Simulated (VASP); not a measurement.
## Co: single point with RPBE

Co:

```
Co
1.0
     4.04326    0.00000    0.00000
    -2.02163    3.50157    0.00000
     0.00000    0.00000    2.47951
Co
3
Direct
  0.00000 0.00000 0.00000
  0.33333 0.66667 0.50000
  0.66667 0.33333 0.50000
```

This cell differs from its parent crystal: volume scaled by 1.08.

```yaml
Program: VASP 6.6.1
Task: single point
Functional: RPBE
Potentials_or_basis: VASP PAW PBE potentials, release 64 (Co)
Cutoff: 520 eV
k_mesh: 12 × 12 × 17
Occupations: fermi-dirac, width 0.1 eV
Spin: no spin polarisation
Dipole_correction: no
Further_INCAR_settings: ALGO = Normal; EDIFF = 1e-06; NBANDS = 20
```

The pressure is -14.0 GPa.

Stress tensor (GPa, compression positive):
```
-14.33   0.00   0.00
  0.00 -14.33   0.00
  0.00   0.00 -13.29
```

Levels at points of the mesh, in eV from the Fermi level:
```
           k point  band 11  band 12  band 13  band 14  band 15  band 16  band 17  band 18
(0.00, 0.00, 0.00)    -0.82    -0.82    -0.78    -0.78     0.37     0.37     6.47     6.47
(0.50, 0.00, 0.00)    -0.69    -0.15     0.04     0.07     0.08     0.19     0.39     0.43
```

Wall time 46 s on 1 thread of Intel(R) Xeon(R) 6975P-C (Granite Rapids), with other jobs on the host, peak memory 0.21 GiB.

Caveat: the PAW data sets were made with another functional, which shifts forces and pressure a little; the run has no spin polarisation. Spin polarisation is off, so any magnetic state and its effect on volume and gap are missing.
